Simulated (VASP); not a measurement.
# Lu2TiS4 (Fd-3m) in VASP: single point with PBEsol+U

Aim: the single point of Lu2TiS4 with PBEsol+U.

All numbers are computed with VASP 6.6.1; they aren't measurements. Logs are shortened: lines on timing, memory, paths and dates and some standing lists are left out, and cuts for length are marked.

## 1. The cell of the first run

Symmetry: Fd-3m, No. 227, cubic system. The conventional cell has a = 10.815 Å, b = 10.815 Å, c = 10.815 Å, α = 90.00°, β = 90.00°, γ = 90.00°. Within 3.6 Å of Lu (site symmetry -3m) lie 6 S at 2.71 Å. Within 3.1 Å of S (site symmetry 3m) lie 1 Ti at 2.32 Å and 3 Lu at 2.71 Å. Within 3.1 Å of Ti (site symmetry -43m) lie 4 S at 2.32 Å.

## 2. Single point, PBEsol+U

File INCAR:

```
PREC = Accurate ; ENCUT = 520
EDIFF = 1E-6 ; ISMEAR = 0
SIGMA = 0.0827 ; LREAL = F
LASPH = T ; NELM = 150
ALGO = Normal ; ISIF = 2
LWAVE = F ; LCHARG = T
LMAXMIX = 4 ; LDAU = T
LDAUTYPE = 2 ; LDAUL = -1 -1 2
LDAUU = 0 0 4.73 ; LDAUJ = 0 0 0
LDAUPRINT = 1 ; GGA = PS
LVHAR = T ; NBANDS = 99
KPAR = 2
```

File KPOINTS:

```
regular mesh
0
Gamma
  6 6 6
```

File POSCAR:

```
Lu2TiS4
1.0
    0.0000000000      5.4077201300      5.4077201300
    5.4077201300      0.0000000000      5.4077201300
    5.4077201300      5.4077201300      0.0000000000
Lu S Ti
4 8 2
Direct
    0.6250000000      0.6250000000      0.6250000000
    0.1250000000      0.6250000000      0.6250000000
    0.6250000000      0.6250000000      0.1250000000
    0.6250000000      0.1250000000      0.6250000000
    0.3740000000      0.3740000000      0.3740000000
    0.3720000000      0.8760000000      0.8760000000
    0.3740000000      0.3740000000      0.8780000000
    0.8760000000      0.3720000000      0.8760000000
    0.8780000000      0.3740000000      0.3740000000
    0.8760000000      0.8760000000      0.8760000000
    0.3740000000      0.8780000000      0.3740000000
    0.8760000000      0.8760000000      0.3720000000
    0.0000000000      0.0000000000      0.0000000000
    0.2500000000      0.2500000000      0.2500000000
```

Potentials or basis: VASP PAW PBE potentials, release 64 (Lu, S, Ti_sv).

Command:

```
$ cat potpaw_PBE.64/Lu/POTCAR potpaw_PBE.64/S/POTCAR potpaw_PBE.64/Ti_sv/POTCAR > POTCAR
$ mpirun -np 2 vasp_std > vasp.out
```

OUTCAR:

```text
PREC = Accurate
   ENCUT = 520
   EDIFF = 1E-6
   ISMEAR = 0
   LREAL = F
   LASPH = T
   NELM = 150
   ISIF = 2
   GGA = PS

 ion  position               nearest neighbor table
   1  0.625  0.625  0.625-   6 2.71   8 2.71   9 2.71  11 2.71   7 2.71  12 2.71
   2  0.125  0.625  0.625-   5 2.71  10 2.71   7 2.71  12 2.71  11 2.71   8 2.71
   3  0.625  0.625  0.125-   5 2.71  10 2.71   8 2.71   9 2.71   6 2.71  11 2.71
   4  0.625  0.125  0.625-   5 2.71  10 2.71   7 2.71  12 2.71   6 2.71   9 2.71
   5  0.374  0.374  0.374-  14 2.32   4 2.71   2 2.71   3 2.71
   6  0.372  0.876  0.876-  13 2.32   1 2.71   3 2.71   4 2.71
   7  0.374  0.374  0.878-  14 2.32   1 2.71   4 2.71   2 2.71
   8  0.876  0.372  0.876-  13 2.32   1 2.71   3 2.71   2 2.71
   9  0.878  0.374  0.374-  14 2.32   1 2.71   3 2.71   4 2.71
  10  0.876  0.876  0.876-  13 2.32   4 2.71   2 2.71   3 2.71
  11  0.374  0.878  0.374-  14 2.32   1 2.71   3 2.71   2 2.71
  12  0.876  0.876  0.372-  13 2.32   1 2.71   4 2.71   2 2.71
  13  0.000  0.000  0.000-   6 2.32   8 2.32  12 2.32  10 2.32
  14  0.250  0.250  0.250-   7 2.32   9 2.32  11 2.32   5 2.32

  LATTYP: Found a face centered cubic cell.
 ALAT       =    10.8154402600

  Lattice vectors:

 A1 = (   0.0000000000,   5.4077201300,   5.4077201300)
 A2 = (   5.4077201300,   0.0000000000,   5.4077201300)
 A3 = (   5.4077201300,   5.4077201300,   0.0000000000)

Analysis of symmetry for initial positions (statically):
=====================================================================
 Subroutine PRICEL returns:
 Original cell was already a primitive cell.

 Routine SETGRP: Setting up the symmetry group for a
 face centered cubic supercell.

 Subroutine GETGRP returns: Found 48 space group operations
 (whereof 24 operations were pure point group operations)
 out of a pool of 48 trial point group operations.

The static configuration has the point symmetry T_d .
 The point group associated with its full space group is O_h .

Analysis of symmetry for dynamics (positions and initial velocities):
=====================================================================
 Subroutine PRICEL returns:
 Original cell was already a primitive cell.

 Routine SETGRP: Setting up the symmetry group for a
 face centered cubic supercell.

 Subroutine GETGRP returns: Found 48 space group operations
 (whereof 24 operations were pure point group operations)
 out of a pool of 48 trial point group operations.

The dynamic configuration has the point symmetry T_d .
 The point group associated with its full space group is O_h .

 Subroutine INISYM returns: Found 48 space group operations
 (whereof 24 operations are pure point group operations),
 and found     1 'primitive' translations

----------------------------------------------------------------------------------------

                                     Primitive cell

  volume of cell :     316.2806

  direct lattice vectors                    reciprocal lattice vectors
     0.000000000  5.407720130  5.407720130    -0.092460406  0.092460406  0.092460406
     5.407720130  0.000000000  5.407720130     0.092460406 -0.092460406  0.092460406
[... 152 lines left out ...]
  0.0000  0.0000  0.0000  0.2188  0.0000
 -0.0000 -0.0000 -0.0000  0.0000  0.1208

spin component  2

  0.2188 -0.0000 -0.0000  0.0000 -0.0000
 -0.0000  0.2188  0.0000  0.0000 -0.0000
 -0.0000  0.0000  0.1208  0.0000 -0.0000
  0.0000  0.0000  0.0000  0.2188  0.0000
 -0.0000 -0.0000 -0.0000  0.0000  0.1208

 occupancies and eigenvectors

  o =  0.1208  v =  0.0000  0.0000 -0.3043  0.0000 -0.9526  0.0000  0.0000  0.0000  0.0000  0.0000      0.0000  0.0000  0.0000  0.0000  0.0000  0.0000  0.0000  0.0000  0.0000  0.0000
  o =  0.1208  v =  0.0000  0.0000  0.0000  0.0000  0.0000  0.0000  0.0000 -0.3043  0.0000 -0.9526      0.0000  0.0000  0.0000  0.0000  0.0000  0.0000  0.0000  0.0000  0.0000  0.0000
  o =  0.1208  v =  0.0000 -0.0000 -0.9526  0.0000  0.3043  0.0000  0.0000  0.0000  0.0000  0.0000      0.0000  0.0000  0.0000  0.0000  0.0000  0.0000  0.0000  0.0000  0.0000  0.0000
  o =  0.1208  v =  0.0000  0.0000  0.0000  0.0000  0.0000  0.0000 -0.0000 -0.9526  0.0000  0.3043      0.0000  0.0000  0.0000  0.0000  0.0000  0.0000  0.0000  0.0000  0.0000  0.0000
  o =  0.2188  v =  0.0000  0.0000  0.0000  0.0000  0.0000  0.0000  0.8068 -0.0000 -0.5908  0.0000      0.0000  0.0000  0.0000  0.0000  0.0000  0.0000  0.0000  0.0000  0.0000  0.0000
  o =  0.2188  v =  0.0000  0.8068 -0.0000 -0.5908  0.0000  0.0000  0.0000  0.0000  0.0000  0.0000      0.0000  0.0000  0.0000  0.0000  0.0000  0.0000  0.0000  0.0000  0.0000  0.0000
  o =  0.2188  v =  0.0000  0.0000  0.0000  0.0000  0.0000  0.0000 -0.5908 -0.0000 -0.8068 -0.0000      0.0000  0.0000  0.0000  0.0000  0.0000  0.0000  0.0000  0.0000  0.0000  0.0000
  o =  0.2188  v =  0.0000 -0.5908 -0.0000 -0.8068 -0.0000  0.0000  0.0000  0.0000  0.0000  0.0000      0.0000  0.0000  0.0000  0.0000  0.0000  0.0000  0.0000  0.0000  0.0000  0.0000
  o =  0.2188  v =  0.0000  0.0000  0.0000  0.0000  0.0000  1.0000  0.0000  0.0000  0.0000  0.0000      0.0000  0.0000  0.0000  0.0000  0.0000  0.0000  0.0000  0.0000  0.0000  0.0000
  o =  0.2188  v =  1.0000  0.0000  0.0000  0.0000  0.0000  0.0000  0.0000  0.0000  0.0000  0.0000      0.0000  0.0000  0.0000  0.0000  0.0000  0.0000  0.0000  0.0000  0.0000  0.0000

atom =  14  type =  3  l = 2

 onsite density matrix

spin component  1

  0.2188  0.0000 -0.0000  0.0000  0.0000
  0.0000  0.2188  0.0000  0.0000 -0.0000
 -0.0000  0.0000  0.1208  0.0000  0.0000
  0.0000  0.0000  0.0000  0.2188  0.0000
  0.0000 -0.0000  0.0000  0.0000  0.1208

spin component  2

  0.2188  0.0000 -0.0000  0.0000  0.0000
  0.0000  0.2188  0.0000  0.0000 -0.0000
 -0.0000  0.0000  0.1208  0.0000  0.0000
  0.0000  0.0000  0.0000  0.2188  0.0000
  0.0000 -0.0000  0.0000  0.0000  0.1208

 occupancies and eigenvectors

  o =  0.1208  v =  0.0000 -0.0000  0.9969  0.0000 -0.0784  0.0000  0.0000  0.0000  0.0000  0.0000      0.0000  0.0000  0.0000  0.0000  0.0000  0.0000  0.0000  0.0000  0.0000  0.0000
  o =  0.1208  v =  0.0000  0.0000  0.0000  0.0000  0.0000  0.0000 -0.0000  0.9969  0.0000 -0.0784      0.0000  0.0000  0.0000  0.0000  0.0000  0.0000  0.0000  0.0000  0.0000  0.0000
  o =  0.1208  v =  0.0000  0.0000  0.0000  0.0000  0.0000  0.0000 -0.0000  0.0784  0.0000  0.9969      0.0000  0.0000  0.0000  0.0000  0.0000  0.0000  0.0000  0.0000  0.0000  0.0000
  o =  0.1208  v =  0.0000 -0.0000  0.0784  0.0000  0.9969  0.0000  0.0000  0.0000  0.0000  0.0000      0.0000  0.0000  0.0000  0.0000  0.0000  0.0000  0.0000  0.0000  0.0000  0.0000
  o =  0.2188  v =  0.0000  0.0000  0.0000  0.0000  0.0000  1.0000  0.0000  0.0000  0.0000  0.0000      0.0000  0.0000  0.0000  0.0000  0.0000  0.0000  0.0000  0.0000  0.0000  0.0000
  o =  0.2188  v =  1.0000  0.0000  0.0000  0.0000  0.0000  0.0000  0.0000  0.0000  0.0000  0.0000      0.0000  0.0000  0.0000  0.0000  0.0000  0.0000  0.0000  0.0000  0.0000  0.0000
  o =  0.2188  v =  0.0000  0.3143 -0.0000  0.9493 -0.0000  0.0000  0.0000  0.0000  0.0000  0.0000      0.0000  0.0000  0.0000  0.0000  0.0000  0.0000  0.0000  0.0000  0.0000  0.0000
  o =  0.2188  v =  0.0000  0.0000  0.0000  0.0000  0.0000  0.0000  0.3143 -0.0000  0.9493 -0.0000      0.0000  0.0000  0.0000  0.0000  0.0000  0.0000  0.0000  0.0000  0.0000  0.0000
  o =  0.2188  v =  0.0000  0.9493  0.0000 -0.3143  0.0000  0.0000  0.0000  0.0000  0.0000  0.0000      0.0000  0.0000  0.0000  0.0000  0.0000  0.0000  0.0000  0.0000  0.0000  0.0000
  o =  0.2188  v =  0.0000  0.0000  0.0000  0.0000  0.0000  0.0000  0.9493  0.0000 -0.3143  0.0000      0.0000  0.0000  0.0000  0.0000  0.0000  0.0000  0.0000  0.0000  0.0000  0.0000

 number of electron     172.0000019 magnetization

 Free energy of the ion-electron system (eV)
  ---------------------------------------------------
  ext. energy  EPLUGINS =         0.00000000
  ---------------------------------------------------
  free energy    TOTEN  =       -86.93400669 eV

  energy without entropy =      -86.90218787  energy(sigma->0) =      -86.91809728

 E-fermi :   5.0501     XC(G=0): -10.1220

 val. band max:        5.0469297204   @ k =   0.5000   0.1667   0.0000
 cond. band min:       5.0711742193   @ k =   0.5000   0.3333   0.0000
 fundamental gap:      0.0242444989
 Fermi energy:         5.0500849385

 k-point     1 :       0.0000    0.0000    0.0000
  band No.  band energies     occupation
      1     -54.2819      2.00000
      2     -54.2819      2.00000
      3     -51.9769      2.00000
      4     -51.9719      2.00000
      5     -51.9719      2.00000
      6     -51.9719      2.00000
[... 1605 lines left out ...]
     97       6.8194      0.00000
     98       6.8194      0.00000
 [bands above 98 left out]

------------------------ aborting loop because EDIFF is reached ----------------------------------------

  FORCE on cell =-STRESS in cart. coord.  units (eV):
  Direction    XX          YY          ZZ          XY          YZ          ZX
  --------------------------------------------------------------------------------------
  -------------------------------------------------------------------------------------
  Total       -3.7620331     -3.7620331     -3.7620331      0.0000000     -0.0000000      0.0000000
  in kB      -19.0572654    -19.0572654    -19.0572654      0.0000000     -0.0000000      0.0000000
  external PRESSURE =     -19.0572654 kB  Pullay stress =       0.0000000 kB

 VOLUME and BASIS-vectors are now :
 -----------------------------------------------------------------------------
  energy-cutoff  :      520.00
  volume of cell :      316.28
      direct lattice vectors                 reciprocal lattice vectors
     0.000000000  5.407720130  5.407720130    -0.092460406  0.092460406  0.092460406
     5.407720130  0.000000000  5.407720130     0.092460406 -0.092460406  0.092460406
     5.407720130  5.407720130  0.000000000     0.092460406  0.092460406 -0.092460406

 POSITION                                       TOTAL-FORCE (eV/Angst)
 -----------------------------------------------------------------------------------
      6.75965      6.75965      6.75965        -0.000000     -0.000000     -0.000000
      6.75965      4.05579      4.05579        -0.000000     -0.000000     -0.000000
      4.05579      4.05579      6.75965        -0.000000     -0.000000     -0.000000
      4.05579      6.75965      4.05579        -0.000000     -0.000000     -0.000000
      4.04497      4.04497      4.04497         0.536021      0.536021      0.536021
      9.47433      6.74883      6.74883        -0.536021      0.536021      0.536021
      6.77047      6.77047      4.04497        -0.536021     -0.536021      0.536021
      6.74883      9.47433      6.74883         0.536021     -0.536021      0.536021
      4.04497      6.77047      6.77047         0.536021     -0.536021     -0.536021
      9.47433      9.47433      9.47433        -0.536021     -0.536021     -0.536021
      6.77047      4.04497      6.77047        -0.536021      0.536021     -0.536021
      6.74883      6.74883      9.47433         0.536021      0.536021     -0.536021
      0.00000      0.00000      0.00000        -0.000000     -0.000000     -0.000000
      2.70386      2.70386      2.70386        -0.000000     -0.000000     -0.000000
 -----------------------------------------------------------------------------------
    total drift:                                0.000000      0.000000      0.000000

  FREE ENERGIE OF THE ION-ELECTRON SYSTEM (eV)
  ---------------------------------------------------
  free  energy   TOTEN  =       -86.9340066899 eV

  energy  without entropy=      -86.9021878729  energy(sigma->0) =      -86.91809728
```

Wall time 11 min (2 MPI ranks of Intel Xeon Platinum 8259CL at 2.50GHz (Skylake/Cascade Lake), shared host); peak memory 0.74 GiB.

Results:

```
Free energy            : -86.9340 eV
Pressure               : -1.9 GPa
Largest force          : 0.928 eV/Å
Band gap on the k mesh : zero (bands 86 and 87 overlap by 0.44 eV)
```

Forces on the atoms (eV/Å):
```
Lu   0.000  0.000  0.000
Lu   0.000  0.000  0.000
Lu   0.000  0.000  0.000
Lu   0.000  0.000  0.000
S    0.536  0.536  0.536
S   -0.536  0.536  0.536
S   -0.536 -0.536  0.536
S    0.536 -0.536  0.536
S    0.536 -0.536 -0.536
S   -0.536 -0.536 -0.536
S   -0.536  0.536 -0.536
S    0.536  0.536 -0.536
Ti   0.000  0.000  0.000
Ti   0.000  0.000  0.000
```

Eigenvalues of the final occupation matrices:
```csv
site,spin,trace,eigenvalues
site 13 d,1,0.90,0.12 0.12 0.22 0.22 0.22
site 13 d,2,0.90,0.12 0.12 0.22 0.22 0.22
site 14 d,1,0.90,0.12 0.12 0.22 0.22 0.22
site 14 d,2,0.90,0.12 0.12 0.22 0.22 0.22
```

Caveat: the PAW data sets were made with another functional, which shifts forces and pressure a little; spin-orbit coupling is left out, which moves the levels of the heavy elements; U without spin polarisation on a metal has little footing.

The gap in the log of VASP goes by the Fermi energy; the results here count the filled bands.